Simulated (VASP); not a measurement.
# In2O3 (a cell with a defect) in VASP: notebook

In2O3 (a cell with a defect) is run at these levels: r2SCAN; tasks: single point.

All numbers are computed with VASP 6.6.1; they aren't measurements. Logs are shortened: lines on timing, memory, paths and dates and some standing lists are left out, and cuts for length are marked.

### Step 1. The cell of the first run

The cell holds a defect, 40 atoms: a = 8.762 Å, b = 8.762 Å, c = 8.762 Å, α = 109.47°, β = 109.47°, γ = 109.47°.

### Step 2. Single point, r2SCAN

Input file POSCAR:

```
In2O3
1.0
   -5.0585000000      5.0585000000      5.0585000000
    5.0585000000     -5.0585000000      5.0585000000
    5.0585000000      5.0585000000     -5.0585000000
In O
16 24
Direct
    0.5000000000      0.5000000000      0.5000000000
    0.5000000000      0.0000000000      0.0000000000
    0.0000000000      0.5000000000      0.0000000000
    0.0000000000      0.0000000000      0.5000000000
    0.2500000000      0.7163000000      0.4663000000
    0.7500000000      0.7837000000      0.0337000000
    0.4663000000      0.2500000000      0.7163000000
    0.0337000000      0.7500000000      0.7837000000
    0.7163000000      0.4663000000      0.2500000000
    0.7837000000      0.0337000000      0.7500000000
    0.7500000000      0.2837000000      0.5337000000
    0.2500000000      0.2163000000      0.9663000000
    0.5337000000      0.7500000000      0.2837000000
    0.9663000000      0.2500000000      0.2163000000
    0.2837000000      0.5337000000      0.7500000000
    0.2163000000      0.9663000000      0.2500000000
    0.5354000000      0.7708000000      0.5470000000
    0.7238000000      0.9884000000      0.9530000000
    0.9646000000      0.5116000000      0.2354000000
    0.7762000000      0.7292000000      0.2646000000
    0.5470000000      0.5354000000      0.7708000000
    0.9530000000      0.7238000000      0.9884000000
    0.2354000000      0.9646000000      0.5116000000
    0.2646000000      0.7762000000      0.7292000000
    0.7708000000      0.5470000000      0.5354000000
    0.9884000000      0.9530000000      0.7238000000
    0.5116000000      0.2354000000      0.9646000000
    0.7292000000      0.2646000000      0.7762000000
    0.4646000000      0.2292000000      0.4530000000
    0.2762000000      0.0116000000      0.0470000000
    0.0354000000      0.4884000000      0.7646000000
    0.2238000000      0.2708000000      0.7354000000
    0.4530000000      0.4646000000      0.2292000000
    0.0470000000      0.2762000000      0.0116000000
    0.7646000000      0.0354000000      0.4884000000
    0.7354000000      0.2238000000      0.2708000000
    0.2292000000      0.4530000000      0.4646000000
    0.0116000000      0.0470000000      0.2762000000
    0.4884000000      0.7646000000      0.0354000000
    0.2708000000      0.7354000000      0.2238000000
```

Input file INCAR.step1:

```
SYSTEM = In2O3
PREC = Accurate
ENCUT = 520
ISMEAR = 0
SIGMA = 0.03
LREAL = Auto
LASPH = .True.
NELM = 100
NELECT = 352.0545
NBANDS = 202
GGA = PE
ALGO = Normal
EDIFF = 1E-4
LWAVE = .True.
LCHARG = .False.
LUSENCCL = .False.
```

Input file INCAR.step2:

```
SYSTEM = In2O3
PREC = Accurate
ENCUT = 520
EDIFF = 1E-7
ISMEAR = 0
SIGMA = 0.03
LREAL = Auto
LASPH = .True.
NELM = 100
ALGO = Normal
ISIF = 2
LWAVE = .False.
LCHARG = .False.
METAGGA = R2SCAN
LMIXTAU = .True.
NELECT = 352.0545
NBANDS = 202
ISTART = 1
LUSENCCL = .False.
```

Input file KPOINTS:

```
Automatic mesh
0
Gamma
  4 4 4
  0 0 0
```

Potentials or basis: VASP PAW PBE potentials, release 64 (In_d, O).

Command:

```console
cat potpaw_PBE.64/In_d/POTCAR potpaw_PBE.64/O/POTCAR > POTCAR
cp INCAR.step1 INCAR
mpirun -np 1 vasp_std > vasp.out
cp INCAR.step2 INCAR
mpirun -np 1 vasp_std > vasp.out
```

OUTCAR:

```text
SYSTEM = In2O3
   PREC = Accurate
   ENCUT = 520
   EDIFF = 1E-7
   ISMEAR = 0
   LREAL = Auto
   LASPH = .True.
   NELM = 100
   ISIF = 2
   METAGGA = R2SCAN
   NELECT = 352.0545
   ISTART = 1

 ion  position               nearest neighbor table
   1  0.500  0.500  0.500-  17 2.16  21 2.16  25 2.16  29 2.16  33 2.16  37 2.16   5 3.34   7 3.34
                             9 3.34  11 3.34  13 3.34  15 3.34   8 3.83  10 3.83   6 3.83  12 3.83
   2  0.500  0.000  0.000-  18 2.16  30 2.16  27 2.16  39 2.16  36 2.16  24 2.16   6 3.34   8 3.34
                             9 3.34  12 3.34  14 3.34  15 3.34  13 3.83   7 3.83  10 3.83  16 3.83
   3  0.000  0.500  0.000-  22 2.16  34 2.16  31 2.16  19 2.16  28 2.16  40 2.16   5 3.34   8 3.34
                            10 3.34  11 3.34  14 3.34  16 3.34  12 3.83   9 3.83  15 3.83   6 3.83
   4  0.000  0.000  0.500-  26 2.16  38 2.16  20 2.16  32 2.16  35 2.16  23 2.16   6 3.34   7 3.34
                            10 3.34  12 3.34  13 3.34  16 3.34   5 3.83   8 3.83  14 3.83  15 3.83
   5  0.250  0.716  0.466-  23 2.13  24 2.13  19 2.19  17 2.19  37 2.25  40 2.25   1 3.34   3 3.34
                            15 3.36  14 3.36  13 3.36  16 3.36   2 3.83   4 3.83   7 3.84   8 3.84
   6  0.750  0.784  0.034-  21 2.13  22 2.13  18 2.19  20 2.19  38 2.25  39 2.25   2 3.34   4 3.34
                            16 3.36  14 3.36  15 3.36  13 3.36   3 3.83   1 3.83   7 3.84   8 3.84
   7  0.466  0.250  0.716-  27 2.13  28 2.13  23 2.19  21 2.19  29 2.25  32 2.25   1 3.34   4 3.34
                            15 3.36  16 3.36  11 3.36  12 3.36   2 3.83   3 3.83   6 3.84   9 3.84
   8  0.034  0.750  0.784-  25 2.13  26 2.13  22 2.19  24 2.19  30 2.25  31 2.25   2 3.34   3 3.34
                            15 3.36  16 3.36  11 3.36  12 3.36   4 3.83   1 3.83   9 3.84  10 3.84
   9  0.716  0.466  0.250-  19 2.13  20 2.13  27 2.19  25 2.19  33 2.25  36 2.25   1 3.34   2 3.34
[... 37 lines left out ...]
  39  0.488  0.765  0.035-  13 2.13   2 2.16  15 2.19   6 2.25
  40  0.271  0.735  0.224-  13 2.13   3 2.16  16 2.19   5 2.25

  LATTYP: Found a body centered cubic cell.
 ALAT       =    10.1170000000

  Lattice vectors:

 A1 = (  -5.0585000000,   5.0585000000,   5.0585000000)
 A2 = (   5.0585000000,  -5.0585000000,   5.0585000000)
 A3 = (   5.0585000000,   5.0585000000,  -5.0585000000)

Analysis of symmetry for initial positions (statically):
=====================================================================
 Subroutine PRICEL returns:
 Original cell was already a primitive cell.

 Routine SETGRP: Setting up the symmetry group for a
 body centered cubic supercell.

 Subroutine GETGRP returns: Found 24 space group operations
 (whereof  6 operations were pure point group operations)
 out of a pool of 48 trial point group operations.

[... 186 lines left out ...]
   NELECT =     352.0545    total number of electrons
   NUPDOWN=      -1.0000    fix difference up-down
   EMIN   =  10.00;   EMAX   =-10.00  energy-range for DOS
   EFERMI =   0.00;   METHOD = LEGACY
   ISMEAR =     0;   SIGMA  =   0.03  broadening in eV -4-tet -1-fermi 0-gaus
   EFERMI_NEDOS =   21; number of points for ismear=-14 and -15
   IALGO  =     38    algorithm
   IMIX   =      4    mixing-type and parameters
     AMIX     =   0.40;   BMIX     =  1.00
     AMIX_MAG =   1.60;   BMIX_MAG =  1.00
  volume/ion in A,a.u.               =      12.94        87.35
  Fermi-wavevector in a.u.,A,eV,Ry     =   1.439582  2.720415 28.196660  2.072396
  Thomas-Fermi vector in A             =   2.558421
   LORBIT       =      0    0 simple, 1 ext, 2 COOP (PROOUT), +10 PAW based schemes
   METAGGA = R2SCAN    functional components
   LHFCALC =     F    Hartree Fock is set to
   AEXX    =    0.0000 exact exchange contribution
   IVDW    =     0    specifies the selected vdW correction
   LEPSILON=     F    determine dielectric tensor
   LRPA    =     F    only Hartree local field effects (RPA)
 non-spin polarized calculation
 Gauss-broadening in eV      SIGMA  =   0.03
  energy-cutoff  :      520.00
  volume of cell :      517.76
 maximum number of plane-waves:     13990
 NGX is ok and might be reduce to    70

 number of electron     352.0545043 magnetization

 Free energy of the ion-electron system (eV)
  ---------------------------------------------------
  ext. energy  EPLUGINS =         0.00000000
  ---------------------------------------------------
  free energy    TOTEN  =      -578.11690685 eV

  energy without entropy =     -578.11593462  energy(sigma->0) =     -578.11642074

 E-fermi :   7.5686     XC(G=0): -11.7448

 val. band max:        6.8828536197   @ k =   0.0000   0.0000   0.0000
 cond. band min:       7.6012568927   @ k =   0.2500   0.0000   0.0000
 fundamental gap:      0.7184032730
 Fermi energy:         7.5686267674

 k-point     1 :       0.0000    0.0000    0.0000
  band No.  band energies     occupation
      1     -13.5732      2.00000
      2     -12.9696      2.00000
      3     -12.9696      2.00000
      4     -12.9146      2.00000
      5     -12.9146      2.00000
      6     -12.9146      2.00000
[... 1517 lines left out ...]
    187      12.1540      0.00000
    188      12.5498      0.00000
 [bands above 188 left out]

------------------------ aborting loop because EDIFF is reached ----------------------------------------

  FORCE on cell =-STRESS in cart. coord.  units (eV):
  Direction    XX          YY          ZZ          XY          YZ          ZX
  --------------------------------------------------------------------------------------
  -------------------------------------------------------------------------------------
  Total       10.1833078     10.1833078     10.1833078      0.0000000      0.0000000     -0.0000000
  in kB       31.5118716     31.5118716     31.5118716      0.0000000      0.0000000     -0.0000000
  external PRESSURE =      31.5118716 kB  Pullay stress =       0.0000000 kB

 VOLUME and BASIS-vectors are now :
 -----------------------------------------------------------------------------
  energy-cutoff  :      520.00
  volume of cell :      517.76
      direct lattice vectors                 reciprocal lattice vectors
    -5.058500000  5.058500000  5.058500000     0.000000000  0.098843531  0.098843531
     5.058500000 -5.058500000  5.058500000     0.098843531  0.000000000  0.098843531
     5.058500000  5.058500000 -5.058500000     0.098843531  0.098843531  0.000000000

 POSITION                                       TOTAL-FORCE (eV/Angst)
 -----------------------------------------------------------------------------------
      2.52925      2.52925      2.52925        -0.000000     -0.000000     -0.000000
     -2.52925      2.52925      2.52925        -0.000000     -0.000000     -0.000000
      2.52925     -2.52925      2.52925        -0.000000     -0.000000     -0.000000
      2.52925      2.52925     -2.52925        -0.000000     -0.000000     -0.000000
      4.71756      0.00000      2.52925         0.031950     -0.000000     -0.000000
      0.34094      0.00000      7.58775        -0.031950     -0.000000     -0.000000
[... 32 lines left out ...]
      1.57623     -1.21809      6.15923        -0.206745      0.285956     -0.078655
      3.48227     -1.21809      3.95777         0.206745      0.285956      0.078655
 -----------------------------------------------------------------------------------
    total drift:                                0.000000      0.000000      0.000000

  FREE ENERGIE OF THE ION-ELECTRON SYSTEM (eV)
  ---------------------------------------------------
  free  energy   TOTEN  =      -578.1169068461 eV

  energy  without entropy=     -578.1159346248  energy(sigma->0) =     -578.11642074
```

OUTCAR.step1:

```text
SYSTEM = In2O3
   PREC = Accurate
   ENCUT = 520
   ISMEAR = 0
   LREAL = Auto
   LASPH = .True.
[... 1870 lines left out ...]
      0.34094      0.00000      7.58775        -0.025400     -0.000000      0.000000
[... 32 lines left out ...]
      1.57623     -1.21809      6.15923        -0.173599      0.258927     -0.110586
      3.48227     -1.21809      3.95777         0.173599      0.258927      0.110586
 -----------------------------------------------------------------------------------
    total drift:                                0.000000      0.000000      0.000000

  FREE ENERGIE OF THE ION-ELECTRON SYSTEM (eV)
  ---------------------------------------------------
  free  energy   TOTEN  =      -221.8869536526 eV

  energy  without entropy=     -221.8859814314  energy(sigma->0) =     -221.88646754
```

OSZICAR.step1:

```text
N       E                     dE             d eps       ncg     rms          rms(c)
DAV:   1     0.657041863892E+04    0.65704E+04   -0.14711E+05  3240   0.250E+03
DAV:   2     0.159047290405E+04   -0.49799E+04   -0.48315E+04  3232   0.776E+02
DAV:   3    -0.215677785373E+01   -0.15926E+04   -0.15018E+04  3364   0.355E+02
DAV:   4    -0.254698111573E+03   -0.25254E+03   -0.24775E+03  4296   0.141E+02
DAV:   5    -0.263209294717E+03   -0.85112E+01   -0.84329E+01  4264   0.301E+01    0.455E+01
DAV:   6    -0.221183956067E+03    0.42025E+02   -0.19138E+02  4896   0.672E+01    0.377E+01
DAV:   7    -0.222165576486E+03   -0.98162E+00   -0.17720E+01  3896   0.120E+01    0.958E+00
DAV:   8    -0.221942207497E+03    0.22337E+00   -0.13232E+00  5048   0.415E+00    0.518E+00
DAV:   9    -0.221881003422E+03    0.61204E-01   -0.30998E-01  4592   0.310E+00    0.827E-01
DAV:  10    -0.221882430902E+03   -0.14275E-02   -0.65724E-02  4352   0.145E+00    0.261E-01
DAV:  11    -0.221886301025E+03   -0.38701E-02   -0.10370E-02  4520   0.341E-01    0.187E-01
DAV:  12    -0.221886930432E+03   -0.62941E-03   -0.16906E-03  4000   0.184E-01    0.449E-02
DAV:  13    -0.221886953653E+03   -0.23220E-04   -0.11060E-04  2200   0.506E-02
   1 F= -.22188695E+03 E0= -.22188647E+03  d E =-.972221E-03
```

It took 13 min on 1 × NVIDIA H100 80GB with 1 thread of AMD EPYC 7R13 (Zen 3), shared host; peak memory 2 GiB.

What came out:

* Free energy: -578.1169 eV
* Largest force: 0.362 eV/Å

Forces on the atoms (eV/Å):
```
In   0.000  0.000  0.000
In   0.000  0.000  0.000
In   0.000  0.000  0.000
In   0.000  0.000  0.000
In   0.032  0.000  0.000
In  -0.032  0.000  0.000
In   0.000  0.032  0.000
In   0.000 -0.032  0.000
In   0.000  0.000  0.032
In   0.000  0.000 -0.032
In  -0.032  0.000  0.000
In   0.032  0.000  0.000
In   0.000 -0.032  0.000
In   0.000  0.032  0.000
In   0.000  0.000 -0.032
In   0.000  0.000  0.032
O    0.079 -0.207  0.286
O   -0.079  0.207  0.286
O    0.079  0.207 -0.286
O   -0.079 -0.207 -0.286
O    0.286  0.079 -0.207
O    0.286 -0.079  0.207
O   -0.286  0.079  0.207
O   -0.286 -0.079 -0.207
O   -0.207  0.286  0.079
O    0.207  0.286 -0.079
O    0.207 -0.286  0.079
O   -0.207 -0.286 -0.079
O   -0.079  0.207 -0.286
O    0.079 -0.207 -0.286
O   -0.079 -0.207  0.286
O    0.079  0.207  0.286
O   -0.286 -0.079  0.207
O   -0.286  0.079 -0.207
O    0.286 -0.079 -0.207
O    0.286  0.079  0.207
O    0.207 -0.286 -0.079
O   -0.207 -0.286  0.079
O   -0.207  0.286 -0.079
O    0.207  0.286  0.079
```

Caveat: the cell carries a net charge on a neutralising background, which shifts energy and pressure; the cell is charged against a uniform background, so pressure and absolute levels hang on convention; the PAW data sets were made with another functional, which shifts forces and pressure a little; spin-orbit coupling is left out, which moves the levels of the heavy elements.

### Step 3. Single point, r2SCAN

POSCAR is that of step 2.

Input file INCAR.step1:

```
PREC     = Accurate       # precision mode
ENCUT    = 520            # plane-wave cutoff, eV
ISMEAR   = 0              # smearing method
SIGMA    = 0.03           # smearing width, eV
LREAL    = Auto         
LASPH    = True           # aspherical terms in the spheres
NELM     = 80             # most SCF steps
NBANDS   = 202            # bands
NELECT   = 352.5        
GGA      = PE             # functional
ALGO     = Normal         # electronic algorithm
EDIFF    = 1E-4           # SCF threshold, eV
LWAVE    = True           # write WAVECAR
LCHARG   = False          # write CHGCAR
LUSENCCL = False
```

Input file INCAR.step2:

```
PREC     = Accurate       # precision mode
ENCUT    = 520            # plane-wave cutoff, eV
EDIFF    = 1E-7           # SCF threshold, eV
ISMEAR   = 0              # smearing method
SIGMA    = 0.03           # smearing width, eV
LREAL    = Auto         
LASPH    = True           # aspherical terms in the spheres
NELM     = 80             # most SCF steps
ALGO     = Normal         # electronic algorithm
ISIF     = 2              # what is computed and relaxed
LWAVE    = False          # write WAVECAR
LCHARG   = True           # write CHGCAR
METAGGA  = R2SCAN         # meta-GGA
LMIXTAU  = True         
LELF     = True           # ELF
LVHAR    = True         
NBANDS   = 202            # bands
NELECT   = 352.5        
ISTART   = 1            
LUSENCCL = False
```

Input file KPOINTS:

```
regular mesh
0
Gamma
  4 4 4
```

Potentials or basis: VASP PAW PBE potentials, release 64 (In_d, O).

Command:

```console
cat potpaw_PBE.64/In_d/POTCAR potpaw_PBE.64/O/POTCAR > POTCAR
cp INCAR.step1 INCAR
mpirun -np 1 vasp_std > vasp.out
cp INCAR.step2 INCAR
mpirun -np 1 vasp_std > vasp.out
```

It took 13 min on 1 × NVIDIA H100 80GB with 1 thread of AMD EPYC 7R13 (Zen 3), shared host; peak memory 2 GiB.

Results (log left out):

```
Free energy   : -574.6885 eV
Largest force : 0.353 eV/Å
```

Forces in eV/Å, atoms in the order of the input:
```
In   0.000  0.000  0.000
In   0.000  0.000  0.000
In   0.000  0.000  0.000
In   0.000  0.000  0.000
In   0.042  0.000  0.000
In  -0.042  0.000  0.000
In   0.000  0.042  0.000
In   0.000 -0.042  0.000
In   0.000  0.000  0.042
In   0.000  0.000 -0.042
In  -0.042  0.000  0.000
In   0.042  0.000  0.000
In   0.000 -0.042  0.000
In   0.000  0.042  0.000
In   0.000  0.000 -0.042
In   0.000  0.000  0.042
O    0.082 -0.202  0.277
O   -0.082  0.202  0.277
O    0.082  0.202 -0.277
O   -0.082 -0.202 -0.277
O    0.277  0.082 -0.202
O    0.277 -0.082  0.202
O   -0.277  0.082  0.202
O   -0.277 -0.082 -0.202
O   -0.202  0.277  0.082
O    0.202  0.277 -0.082
O    0.202 -0.277  0.082
O   -0.202 -0.277 -0.082
O   -0.082  0.202 -0.277
O    0.082 -0.202 -0.277
O   -0.082 -0.202  0.277
O    0.082  0.202  0.277
O   -0.277 -0.082  0.202
O   -0.277  0.082 -0.202
O    0.277 -0.082 -0.202
O    0.277  0.082  0.202
O    0.202 -0.277 -0.082
O   -0.202 -0.277  0.082
O   -0.202  0.277 -0.082
O    0.202  0.277  0.082
```

Levels at points of the mesh, in eV from the Fermi level:
| k point | band 174 | band 175 | band 176 | band 177 | band 178 | band 179 |
| --- | --- | --- | --- | --- | --- | --- |
| (0.00, 0.00, 0.00) | -2.91 | -2.91 | -2.91 | -1.21 | 3.14 | 3.20 |
| (0.50, 0.00, 0.00) | -3.07 | -2.95 | -2.95 | 0.84 | 0.84 | 2.63 |
| (0.50, 0.50, 0.50) | -3.15 | -3.15 | -3.07 | 1.75 | 1.75 | 1.75 |

Caveat: the cell carries a net charge on a neutralising background, which shifts energy and pressure; the cell is charged against a uniform background, so pressure and absolute levels hang on convention; the PAW data sets were made with another functional, which shifts forces and pressure a little; spin-orbit coupling is left out, which moves the levels of the heavy elements.
